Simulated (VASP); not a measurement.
Crystal: Y5Tl2ZnSn.

```
Y Zn Tl Sn
1.0
     4.64296    0.00000    0.00000
     0.00000    4.64296    0.00000
     0.00000    0.00000    9.09843
Y Zn Tl Sn
5 1 2 1
Cartesian
  0.0000 0.0000 0.0000
  0.0000 2.3215 6.3000
  2.3215 0.0000 6.3000
  0.0000 2.3215 2.7984
  2.3215 0.0000 2.7984
  2.3215 2.3215 4.5492
  0.0000 0.0000 6.7282
  0.0000 0.0000 2.3702
  2.3215 2.3215 0.0000
```

The cell was generated, and may not be a known phase.

```yaml
Program: VASP 6.6.1
Task: relaxation of cell and atoms
Functional: PBE
Potentials_or_basis: VASP PAW PBE potentials, release 64 (Y_sv, Zn, Tl_d, Sn_d)
Cutoff: 600 eV
k_mesh: 4 × 4 × 2
Occupations: gaussian, width 0.1 eV
Spin: no spin polarisation
```

At the start: pressure 58.2 GPa; volume 21.79 Å³/atom.

Where does the relaxation end?

Over 40 steps the energy falls by 2205.5 meV/atom and the volume is 31.51 Å³/atom (+44.6 %); space group P4/mmm (No. 123, to 0.1 Å) before and after.

The path:
```tsv
step	energy change (eV)	largest force (eV/Å)	pressure (GPa)	volume (Å³)
1	0.0000	2.2173	58.23	196.14
2	-10.6528	0.2897	-6.51	514.23
3	-16.5450	0.9959	-0.66	330.81
4	-16.5469	1.0113	-0.29	327.66
5	-16.7208	1.1223	-0.27	324.63
6	-17.2080	1.5491	-0.11	315.06
7	-17.1503	2.2384	1.16	293.79
8	-17.3908	2.0814	0.34	306.16
9	-17.3998	2.2108	0.53	302.48
10	-17.4607	2.0998	0.47	301.75
11	-17.6104	1.7533	0.34	299.55
12	-17.7068	1.9592	0.35	295.04
13	-17.8930	1.7955	0.22	295.12
14	-18.2652	1.3600	-0.08	295.31
15	-18.3219	1.7685	-0.22	295.46
16	-18.3953	1.1308	-0.24	295.44
17	-18.5300	0.9650	-0.32	294.62
18	-18.8516	0.6280	-0.44	292.14
19	-19.1061	0.8149	-0.13	287.06
20	-19.2089	0.5046	-0.01	284.72
21	-19.3893	0.3428	0.54	278.53
22	-19.3055	3.3745	3.01	266.10
23	-19.4546	0.9492	1.08	274.94
24	-19.4665	1.5899	1.61	272.05
25	-19.5042	1.5722	1.56	272.28
26	-19.6026	1.5199	1.38	272.96
27	-19.6967	1.4002	1.21	274.17
28	-19.7531	0.9701	0.77	276.46
29	-19.8067	0.1763	-0.13	282.12
30	-19.8146	0.1536	-0.07	281.87
31	-19.8318	0.1155	0.10	281.09
32	-19.8302	0.1253	0.54	279.44
33	-19.8377	0.0943	0.29	280.36
34	-19.8411	0.0902	0.03	282.11
35	-19.8417	0.0880	-0.12	283.16
36	-19.8438	0.0745	-0.10	283.14
37	-19.8477	0.0717	-0.01	283.08
38	-19.8447	0.1735	0.16	282.96
39	-19.8484	0.1022	0.04	283.05
40	-19.8494	0.0071	-0.05	283.56
```

Final structure:
```
Y Zn Tl Sn
1.0
     5.65854    0.00000    0.00000
     0.00000    5.65854    0.00000
     0.00000    0.00000    8.85595
Y Zn Tl Sn
5 1 2 1
Cartesian
  0.0000 5.6585 0.0000
  0.0000 2.8293 6.9506
  2.8293 0.0000 6.9506
  0.0000 2.8293 1.9053
  2.8293 0.0000 1.9053
  2.8293 2.8293 4.4280
  0.0000 0.0000 5.8102
  0.0000 0.0000 3.0458
  2.8293 2.8293 0.0000
```

Caveat: the volume moved by over 15 % at a fixed basis, so the end points are rough.

Run time: the PBE cell relaxation behind this (9 atoms in its input) took 97 min (wall time) on one MPI rank of Intel Xeon Platinum 8488C (Sapphire Rapids). Command: `mpirun -np 1 vasp_std > vasp.out`. The host was shared with other jobs, which can slow a run.
